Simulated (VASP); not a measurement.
# MgS (Fm-3m) in VASP: further runs

The runs below take MgS through elastic constants, with PBEsol.

Program: VASP 6.6.1. These are calculated values, not measurements. Logs are shortened: lines on timing, memory, paths and dates and some standing lists are left out, and cuts for length are marked.

### 1 The cell of the first run

The structure is cubic, space group Fm-3m (No. 225). Conventional cell: a = 4.940 Å, b = 4.940 Å, c = 4.940 Å, α = 90.00°, β = 90.00°, γ = 90.00°. Mg (site symmetry m-3m) has 6 S at 2.47 Å within 3.3 Å. Within 3.3 Å of S (site symmetry m-3m) lie 6 Mg at 2.47 Å.

### 2 Elastic constants, PBEsol

File INCAR:

```
SYSTEM = MgS
PREC     = Accurate       ! precision mode
ENCUT    = 600            ! plane-wave cutoff, eV
EDIFF    = 1E-8           ! SCF threshold, eV
ISMEAR   = 0              ! smearing method
SIGMA    = 0.01           ! smearing width, eV
LREAL    = .False.        ! projectors in reciprocal space
LASPH    = .True.         ! aspherical terms in the spheres
NELM     = 100            ! most SCF steps
ALGO     = Normal         ! electronic algorithm
ISIF     = 3              ! what is computed and relaxed
LWAVE    = .False.        ! write WAVECAR
LCHARG   = .False.        ! write CHGCAR
GGA      = PS             ! functional
NBANDS   = 11             ! bands
IBRION   = 6              ! ionic algorithm
NFREE    = 2            
POTIM    = 0.015          ! step
NSW      = 1              ! ionic steps
```

File KPOINTS:

```
Automatic mesh
0
Gamma
  8 8 8
  0 0 0
```

File POSCAR:

```
MgS
1.0
    0.0000000000      2.4700195580      2.4700195580
    2.4700195580      0.0000000000      2.4700195580
    2.4700195580      2.4700195580      0.0000000000
Mg S
1 1
Direct
    0.0000000000      0.0000000000      0.0000000000
    0.5000000000      0.5000000000      0.5000000000
```

Potentials or basis: VASP PAW PBE potentials, release 64 (Mg, S).

On the command line:

```console
cat potpaw_PBE.64/Mg/POTCAR potpaw_PBE.64/S/POTCAR > POTCAR
mpirun -np 1 vasp_std > vasp.out
```

OUTCAR:

```text
SYSTEM = MgS
   PREC = Accurate
   ENCUT = 600
   EDIFF = 1E-8
   ISMEAR = 0
   LREAL = .False.
   LASPH = .True.
   NELM = 100
   ISIF = 3
   GGA = PS
   IBRION = 6
   NFREE = 2
   POTIM = 0.015
   NSW = 1

 ion  position               nearest neighbor table
   1  0.000  0.000  0.000-   2 2.47   2 2.47   2 2.47   2 2.47   2 2.47   2 2.47
   2  0.500  0.500  0.500-   1 2.47   1 2.47   1 2.47   1 2.47   1 2.47   1 2.47

  LATTYP: Found a face centered cubic cell.
 ALAT       =     4.9400391160

  Lattice vectors:

 A1 = (   0.0000000000,   2.4700195580,   2.4700195580)
 A2 = (   2.4700195580,   0.0000000000,   2.4700195580)
 A3 = (   2.4700195580,   2.4700195580,   0.0000000000)

Analysis of symmetry for initial positions (statically):
=====================================================================
 Subroutine PRICEL returns:
 Original cell was already a primitive cell.

 Routine SETGRP: Setting up the symmetry group for a
 face centered cubic supercell.

 Subroutine GETGRP returns: Found 48 space group operations
 (whereof 48 operations were pure point group operations)
 out of a pool of 48 trial point group operations.

The static configuration has the point symmetry O_h .

Analysis of symmetry for dynamics (positions and initial velocities):
=====================================================================
 Subroutine PRICEL returns:
 Original cell was already a primitive cell.

 Routine SETGRP: Setting up the symmetry group for a
 face centered cubic supercell.

 Subroutine GETGRP returns: Found 48 space group operations
 (whereof 48 operations were pure point group operations)
 out of a pool of 48 trial point group operations.

The dynamic configuration has the point symmetry O_h .

 Subroutine INISYM returns: Found 48 space group operations
 (whereof 48 operations are pure point group operations),
 and found     1 'primitive' translations

----------------------------------------------------------------------------------------

                                     Primitive cell

  volume of cell :      30.1392

  direct lattice vectors                    reciprocal lattice vectors
     0.000000000  2.470019558  2.470019558    -0.202427547  0.202427547  0.202427547
     2.470019558  0.000000000  2.470019558     0.202427547 -0.202427547  0.202427547
     2.470019558  2.470019558  0.000000000     0.202427547  0.202427547 -0.202427547

  length of vectors
     3.493135158  3.493135158  3.493135158     0.350614796  0.350614796  0.350614796

  position of ions in fractional coordinates (direct lattice)
     0.000000000  0.000000000  0.000000000
     0.500000000  0.500000000  0.500000000

  ion indices of the primitive-cell ions
   primitive index   ion index
                 1           1
                 2           2

----------------------------------------------------------------------------------------

 KPOINTS: Automatic mesh

Automatic generation of k-mesh.
 Grid dimensions read from file:
 generate k-points for:    8    8    8

 Generating k-lattice:

  Cartesian coordinates                     Fractional coordinates (reciprocal lattice)
    -0.025303443  0.025303443  0.025303443     0.125000000  0.000000000  0.000000000
     0.025303443 -0.025303443  0.025303443     0.000000000  0.125000000  0.000000000
     0.025303443  0.025303443 -0.025303443     0.000000000  0.000000000  0.125000000

  Length of vectors
     0.043826850  0.043826850  0.043826850

  Shift w.r.t. Gamma in fractional coordinates (k-lattice)
     0.000000000  0.000000000  0.000000000

 Subroutine IBZKPT returns following result:
 ===========================================

 Found     29 irreducible k-points:
[... 69 lines left out ...]
  Thomas-Fermi vector in A             =   2.187180
   LORBIT       =      0    0 simple, 1 ext, 2 COOP (PROOUT), +10 PAW based schemes
   GGA     = PS    functional components
   LHFCALC =     F    Hartree Fock is set to
   AEXX    =    0.0000 exact exchange contribution
   IVDW    =     0    specifies the selected vdW correction
   LEPSILON=     F    determine dielectric tensor
   LRPA    =     F    only Hartree local field effects (RPA)
 finite differences with symmetry
 non-spin polarized calculation
 Gauss-broadening in eV      SIGMA  =   0.01
  energy-cutoff  :      600.00
  volume of cell :       30.14
 maximum number of plane-waves:      1036
   NGX = 13   NGY = 13   NGZ = 13

--------------------------------------- Ionic step        1  -------------------------------------------

 number of electron       8.0000000 magnetization

 Free energy of the ion-electron system (eV)
  ---------------------------------------------------
  ext. energy  EPLUGINS =         0.00000000
  ---------------------------------------------------
  free energy    TOTEN  =        -8.88658835 eV

  energy without entropy =       -8.88658835  energy(sigma->0) =       -8.88658835

------------------------ aborting loop because EDIFF is reached ----------------------------------------

  FORCE on cell =-STRESS in cart. coord.  units (eV):
  Direction    XX          YY          ZZ          XY          YZ          ZX
  --------------------------------------------------------------------------------------
  -------------------------------------------------------------------------------------
  Total        2.8042324      2.8042324      2.8042324      0.0000000      0.0000000     -0.0000000
  in kB      149.0710845    149.0710845    149.0710845      0.0000000      0.0000000     -0.0000000
  external PRESSURE =     149.0710845 kB  Pullay stress =       0.0000000 kB
[... 89 lines left out ...]
  FREE ENERGIE OF THE ION-ELECTRON SYSTEM (eV)
  ---------------------------------------------------
  free  energy   TOTEN  =        -8.8381940533 eV

  energy  without entropy=       -8.8381940533  energy(sigma->0) =       -8.83819405

[... ionic steps 4 to 14 ...]

--------------------------------------- Ionic step       15  -------------------------------------------

 number of electron       8.0000000 magnetization

------------------------ aborting loop because EDIFF is reached ----------------------------------------
[... 67 lines left out ...]
--------------------------------------- Ionic step       17  -------------------------------------------

 number of electron       8.0000000 magnetization

 Free energy of the ion-electron system (eV)
  ---------------------------------------------------
  ext. energy  EPLUGINS =         0.00000000
  ---------------------------------------------------
  free energy    TOTEN  =        -8.88591822 eV

  energy without entropy =       -8.88591822  energy(sigma->0) =       -8.88591822

 E-fermi :   5.2690     XC(G=0): -10.4979

 val. band max:        5.1949566069   @ k =   0.0000   0.0000   0.0000
 cond. band min:       8.2069600520   @ k =   0.5000   0.5000   0.0000
 fundamental gap:      3.0120034451
 Fermi energy:         5.2690142593

 k-point     1 :       0.0000    0.0000    0.0000
  band No.  band energies     occupation
      1      -8.4862      2.00000
      2       5.1946      2.00000
      3       5.1950      2.00000
      4       5.1950      2.00000
      5      10.1335      0.00000
      6      12.8936      0.00000
      7      12.8936      0.00000
      8      12.8939      0.00000
      9      15.6414      0.00000
     10      15.6423      0.00000
     11      17.8198      0.00000
[... 309 lines left out ...]
 k-point    24 :      -0.3750    0.2500    0.1250
  band No.  band energies     occupation
      1      -6.4464      2.00000
      2      -0.0108      2.00000
      3       2.5014      2.00000
      4       3.7078      2.00000
      5      11.0123      0.00000
      6      11.4806      0.00000
      7      14.0245      0.00000
      8      15.2612      0.00000
      9      18.0354      0.00000
     10      19.8669      0.00000
     11      21.5723      0.00000

 [... further k-points ...]

------------------------ aborting loop because EDIFF is reached ----------------------------------------

  FORCE on cell =-STRESS in cart. coord.  units (eV):
  Direction    XX          YY          ZZ          XY          YZ          ZX
  --------------------------------------------------------------------------------------
  -------------------------------------------------------------------------------------
  Total        2.8127662      2.8032915      2.8032915     -0.0000000      0.0000000      0.0000000
  in kB      149.5247372    149.0210664    149.0210664     -0.0000000      0.0000000      0.0000000
  external PRESSURE =     149.1889567 kB  Pullay stress =       0.0000000 kB
[... 17 lines left out ...]
  FREE ENERGIE OF THE ION-ELECTRON SYSTEM (eV)
  ---------------------------------------------------
  free  energy   TOTEN  =        -8.8859182232 eV

  energy  without entropy=       -8.8859182232  energy(sigma->0) =       -8.88591822

 INTERNAL STRAIN TENSORS FROM STRAINED CELLS
 ============================================

 INTERNAL STRAIN TENSOR FOR ION    1 for displacements in x,y,z  (eV/Angst):
          X           Y           Z          XY          YZ          ZX
  --------------------------------------------------------------------------------
  x     0.00000     0.00000     0.00000    -0.00000     0.00000     0.00000
  y    -0.00000     0.00000    -0.00000    -0.00000     0.00000     0.00000
  z    -0.00000     0.00000     0.00000     0.00000     0.00000     0.00000

 INTERNAL STRAIN TENSORS FROM DISPLACED ATOMS
 ============================================

 INTERNAL STRAIN TENSOR FOR ION    1 for displacements in x,y,z  (eV/Angst):
          X           Y           Z          XY          YZ          ZX
  --------------------------------------------------------------------------------
  x     0.00000     0.00000     0.00000     0.00000     0.00000     0.00000
  y     0.00000     0.00000     0.00000     0.00000     0.00000     0.00000
  z     0.00000     0.00000     0.00000     0.00000     0.00000     0.00000

 INTERNAL STRAIN TENSOR FOR ION    2 for displacements in x,y,z  (eV/Angst):
          X           Y           Z          XY          YZ          ZX
  --------------------------------------------------------------------------------
  x     0.00000     0.00000     0.00000     0.00000     0.00000     0.00000
  y     0.00000     0.00000     0.00000     0.00000     0.00000     0.00000
  z     0.00000     0.00000     0.00000     0.00000     0.00000     0.00000

 Eigenvectors and eigenvalues of the dynamical matrix
 ----------------------------------------------------

   1 f  =   10.266746 THz    64.507865 2PiTHz  342.461771 cm-1    42.459829 meV
             X         Y         Z           dx          dy          dz
      0.000000  0.000000  0.000000     0.000000    0.754224    0.000000
      2.470020  2.470020  2.470020     0.000000   -0.656617    0.000000
[... 21 lines left out ...]
   6 f/i=    0.000165 THz     0.001038 2PiTHz    0.005512 cm-1     0.000683 meV
             X         Y         Z           dx          dy          dz
      0.000000  0.000000  0.000000     0.000000    0.000000   -0.656617
      2.470020  2.470020  2.470020     0.000000    0.000000   -0.754224

--------------------------------------------------------------------------------------------------------

 ELASTIC MODULI CONTR FROM IONIC RELAXATION (kBar)
 Direction    XX          YY          ZZ          XY          YZ          ZX
 --------------------------------------------------------------------------------
 XX           0.0000      0.0000      0.0000      0.0000      0.0000      0.0000
 YY           0.0000      0.0000      0.0000      0.0000      0.0000      0.0000
 ZZ           0.0000      0.0000      0.0000      0.0000      0.0000      0.0000
 XY           0.0000      0.0000      0.0000      0.0000      0.0000      0.0000
 YZ           0.0000      0.0000      0.0000      0.0000      0.0000      0.0000
 ZX           0.0000      0.0000      0.0000      0.0000      0.0000      0.0000
 --------------------------------------------------------------------------------

 TOTAL ELASTIC MODULI (kBar)
 Direction    XX          YY          ZZ          XY          YZ          ZX
 --------------------------------------------------------------------------------
 XX        2703.7527    469.7594    469.7594      0.0000     -0.0000      0.0000
 YY         469.7594   2703.7527    469.7594      0.0000     -0.0000     -0.0000
 ZZ         469.7594    469.7594   2703.7527      0.0000      0.0000      0.0000
 XY           0.0000      0.0000      0.0000    622.5397     -0.0000      0.0000
 YZ          -0.0000     -0.0000      0.0000     -0.0000    622.5397      0.0000
 ZX           0.0000     -0.0000      0.0000      0.0000      0.0000    622.5397
 --------------------------------------------------------------------------------
```

Run time: 3.5 min. Hardware: 1 thread of AMD EPYC 9R45 (Zen 5), shared host; peak memory 0.22 GiB.

Results:

| Property | Result |
| --- | --- |
| Elastic constants C11, C12, C44 | 285, 62, 62 GPa |
| Voigt bulk modulus | 136 GPa |
| Highest phonon frequency at Γ, LO-TO splitting left out | 342 cm⁻¹ |

Phonon frequencies in cm⁻¹ (negative: imaginary):
```csv
q point,frequencies
"(0.000, 0.000, 0.000)",0 0 0 342 342 342
```

Elastic tensor in Voigt notation (GPa, in the Cartesian axes of the cell as first typed):
```
285  62  62   0   0   0
 62 285  62   0   0   0
 62  62 285   0   0   0
  0   0   0  62   0   0
  0   0   0   0  62   0
  0   0   0   0   0  62
```

Clamped-ion elastic tensor (GPa):
```
285  62  62   0   0   0
 62 285  62   0   0   0
 62  62 285   0   0   0
  0   0   0  62   0   0
  0   0   0   0  62   0
  0   0   0   0   0  62
```

On the elastic constants: the cell is under a pressure of 14.9 GPa, the mean of the first three numbers on OUTCAR's first "in kB" line. By convention, VASP's IBRION = 6 tables give the curvature of the energy in logarithmic strain, while the moduli and stability follow from the slopes of stress against strain. In a stressed cell the two differ by the pressure in the nine constants of the upper-left block (C11, C12, …, C33). So 14.9 GPa was added to those nine, and the others, such as C44, are unchanged. That makes C11 285 GPa in place of 270, and the Voigt bulk modulus 136 GPa in place of 121. The table in the OUTCAR excerpt is as VASP printed it.

Caveat: the cell is under stress, which shifts elastic constants; the PAW data sets were made with another functional, which shifts forces and pressure a little.

### 3 Elastic constants, PBEsol

This run uses another cell than the first one, of 15.68 Å³/atom, 1.041 times its volume.

File INCAR:

```
SYSTEM = MgS
PREC = Accurate ; ENCUT = 600
EDIFF = 1E-8 ; ISMEAR = 0
SIGMA = 0.01 ; LREAL = .FALSE.
LASPH = .TRUE. ; NELM = 80
ALGO = Normal ; ISIF = 3
LWAVE = .FALSE. ; LCHARG = .FALSE.
GGA = PS ; IBRION = 6
NFREE = 2 ; POTIM = 0.015
NSW = 1
```

File KPOINTS:

```
Automatic mesh
0
G
  8 8 8
  0 0 0
```

File POSCAR:

```
MgS
1.0
    0.0000000000      2.5029884591      2.5029884591
    2.5029884591      0.0000000000      2.5029884591
    2.5029884591      2.5029884591      0.0000000000
Mg S
1 1
Direct
    0.0000000000      0.0000000000      0.0000000000
    0.5000000000      0.5000000000      0.5000000000
```

Potentials or basis: VASP PAW PBE potentials, release 64 (Mg, S).

On the command line:

```console
cat potpaw_PBE.64/Mg/POTCAR potpaw_PBE.64/S/POTCAR > POTCAR
mpirun -np 1 vasp_std > vasp.out
```

It took 2.7 min on 1 thread of AMD EPYC 9R45 (Zen 5), shared host; peak memory 0.21 GiB.

Results (log left out):

- Elastic constants C11, C12, C44: 243, 55, 60 GPa
- Voigt bulk modulus: 118 GPa
- Highest phonon frequency at Γ, LO-TO splitting left out: 315 cm⁻¹

Phonon frequencies in cm⁻¹ (negative: imaginary):
| q point | frequencies |
| --- | --- |
| (0.000, 0.000, 0.000) | 0 0 0 315 315 315 |

Elastic tensor in Voigt notation (GPa, in the Cartesian axes of the cell as first typed):
```
243  55  55   0   0   0
 55 243  55   0   0   0
 55  55 243   0   0   0
  0   0   0  60   0   0
  0   0   0   0  60   0
  0   0   0   0   0  60
```

Clamped-ion elastic tensor (GPa):
```
243  55  55   0   0   0
 55 243  55   0   0   0
 55  55 243   0   0   0
  0   0   0  60   0   0
  0   0   0   0  60   0
  0   0   0   0   0  60
```

On the elastic constants: here the cell is under a pressure of 9.9 GPa, so 9.9 GPa was added to the nine constants of the upper-left block (C11, C12, …, C33). That makes C11 243 GPa in place of 233, and the Voigt bulk modulus 118 GPa in place of 108.

Caveat: the cell is under stress, which shifts elastic constants; the PAW data sets were made with another functional, which shifts forces and pressure a little.

(Continued in part 2 of 2.)
